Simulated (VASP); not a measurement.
Runs of VASP 6.6.1 on Al3FeCo2. The structure is that of space group P-3m1 (No. 164), or close to it. The cells are those of the table. 

```tsv
cell	further INCAR settings	gap on the mesh (eV)	pressure (GPa)	largest force (eV/Å)
a = 4.039, b = 4.039, c = 4.944 Å, angles 90.0, 90.0, 120.0°, 6 atoms	ALGO = Fast; EDIFF = 1e-07; NBANDS = 26	none	-0.1	-
a = 3.871, b = 3.871, c = 4.738 Å, angles 90.0, 90.0, 120.0°, 6 atoms	ALGO = Fast; EDIFF = 1e-06; NBANDS = 26	none	(b)	0.01
a = 3.957, b = 3.957, c = 4.843 Å, angles 90.0, 90.0, 120.0°, 6 atoms	ALGO = Fast; EDIFF = 1e-06; NBANDS = 26	none	12.7	0.01
a = 4.118, b = 4.118, c = 5.041 Å, angles 90.0, 90.0, 120.0°, 6 atoms	ALGO = Fast; EDIFF = 1e-06; NBANDS = 26	none	-9.4	-
a = 3.998, b = 3.998, c = 4.894 Å, angles 90.0, 90.0, 120.0°, 6 atoms	ALGO = Fast; EDIFF = 1e-06; NBANDS = 26	none	5.8	0.01
a = 3.914, b = 3.914, c = 4.791 Å, angles 90.0, 90.0, 120.0°, 6 atoms	ALGO = Fast; EDIFF = 1e-07; NBANDS = 26	none	(a)	0.01
a = 4.079, b = 4.079, c = 4.993 Å, angles 90.0, 90.0, 120.0°, 6 atoms	ALGO = Fast; EDIFF = 1e-06; NBANDS = 26	none	-5.1	-
```

Alike in all rows: task single point; level PBE; potentials or basis VASP PAW PBE potentials, release 64 (Al, Fe, Co); no spin polarisation; k mesh 12 × 12 × 8; cutoff (eV) 520; smearing gaussian 0.1 eV.

Task: Fill in the values left out.

Result: (a) 20.8; (b) 30.1.

Caveats: the run has no spin polarisation; the cell stands under pressure (at least some runs); the cell stands under tension (at least some runs).

A gap of «none» marks levels without a gap at the run's occupations.

Time and hardware: 7 timed runs behind this (PBE single point; inputs of 6 atoms) needed 6.7 to 9.6 min of wall time each (median 7.5 min), on one MPI rank of Intel Xeon 8259CL. Launch command: `mpirun -np 1 vasp_std > vasp.out`. The hosts were shared, so the times are rough.
